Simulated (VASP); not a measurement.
A run of VASP 6.6.1 is set up as follows.

The input INCAR:

```
SYSTEM = SrO
PREC = Accurate ; ENCUT = 600
EDIFF = 1E-6 ; ISMEAR = 0
SIGMA = 0.02 ; LREAL = .False.
LASPH = .True. ; NELM = 120
ALGO = Normal ; ISIF = 2
LWAVE = .False. ; LCHARG = .True.
GGA = PE ; LELF = .True.
LVHAR = .True. ; NBANDS = 15
GGA_COMPAT = .False.
```

The input KPOINTS:

```
Automatic mesh
0
Gamma
  6 6 6
  0 0 0
```

Contents of POSCAR:

```
SrO
1.0
    0.0000000000      2.5715098935      2.5715098935
    2.5715098935      0.0000000000      2.5715098935
    2.5715098935      2.5715098935      0.0000000000
Sr O
1 1
Direct
    0.0000000000      0.0000000000      0.0000000000
    0.5000000000      0.5000000000      0.5000000000
```

Potentials or basis: VASP PAW PBE potentials, release 64 (Sr_sv, O).

Run with:

```bash
$ cat potpaw_PBE.64/Sr_sv/POTCAR potpaw_PBE.64/O/POTCAR > POTCAR
$ mpirun -np 1 vasp_std > vasp.out
```

Q: What does it give for the pressure?

A: 3.2 GPa.

Q: Estimate the band gap on the k mesh.

A: 3.27 eV (least direct gap 3.35 eV).

Caveat: the cell differs from its parent crystal (strained cell); the cell stands under pressure. A k mesh can miss the band edges.

Time and hardware: the PBE single point behind this (2 atoms in its input) needed 18 s on one MPI rank of Intel Xeon 8481C. The host was shared with other jobs, which can slow a run.
